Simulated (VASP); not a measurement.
Write the native input for VASP 6.6.1 that does the following.

- Task: single point
- Functional: PBE
- Potentials or basis: VASP PAW PBE potentials, release 64 (Ba_sv, B)
- Cutoff: 520 eV
- k mesh: 12 × 12 × 8
- Occupations: gaussian, width 0.05 eV
- Spin: no spin polarisation
- Dipole correction: no
- k mesh for the DOS: 18 × 18 × 12
- Occupations for the DOS: tetrahedron
- Further INCAR settings: ALGO = Normal; EDIFF = 1e-07

The system is BaB2.

```
Ba B
1.0
     3.25569    0.00000    0.00000
    -1.62784    2.81951    0.00000
     0.00000    0.00000    4.97889
Ba B
1 2
Direct
  0.00000 0.00000 0.00000
  0.33333 0.66667 0.50000
  0.66667 0.33333 0.50000
```

The input as run:

POSCAR

```
BaB2
1.0
    3.2556867360      0.0000000000      0.0000000000
   -1.6278433680      2.8195074202      0.0000000000
    0.0000000000      0.0000000000      4.9788888758
Ba B
1 2
Direct
    0.0000000000      0.0000000000      0.0000000000
    0.3333333333      0.6666666667      0.5000000000
    0.6666666667      0.3333333333      0.5000000000
```

INCAR.step1

```
PREC = Accurate
ENCUT = 520
EDIFF = 1E-7
ISMEAR = 0
SIGMA = 0.05
LREAL = F
LASPH = T
NELM = 100
ALGO = Normal
ISIF = 2
LWAVE = F
LCHARG = T
GGA = PE
NBANDS = 15
```

KPOINTS.step1

```
Automatic mesh
0
Gamma
  12 12 8
```

INCAR.step2

```
PREC = Accurate
ENCUT = 520
EDIFF = 1E-7
ISMEAR = -5
SIGMA = 0.05
LREAL = F
LASPH = T
NELM = 100
ALGO = Normal
ISIF = 2
LWAVE = F
LCHARG = F
GGA = PE
LORBIT = 11
NEDOS = 1001
ICHARG = 11
```

KPOINTS.step2

```
Automatic mesh
0
Gamma
  18 18 12
```

Potentials or basis: VASP PAW PBE potentials, release 64 (Ba_sv, B).

The run is started by

```bash
$ cat potpaw_PBE.64/Ba_sv/POTCAR potpaw_PBE.64/B/POTCAR > POTCAR
$ cp INCAR.step1 INCAR
$ cp KPOINTS.step1 KPOINTS
$ mpirun -np 1 vasp_std > vasp.out
$ cp INCAR.step2 INCAR
$ cp KPOINTS.step2 KPOINTS
$ mpirun -np 1 vasp_std > vasp.out
```

It gave:

| Item | Value |
| --- | --- |
| Valence electrons inside the program's atomic spheres | Ba 8.25; B 1.73 |

It took 68 s on 1 thread of Intel(R) Xeon(R) Platinum 8488C (Sapphire Rapids), on a shared host, peak memory 0.28 GiB.
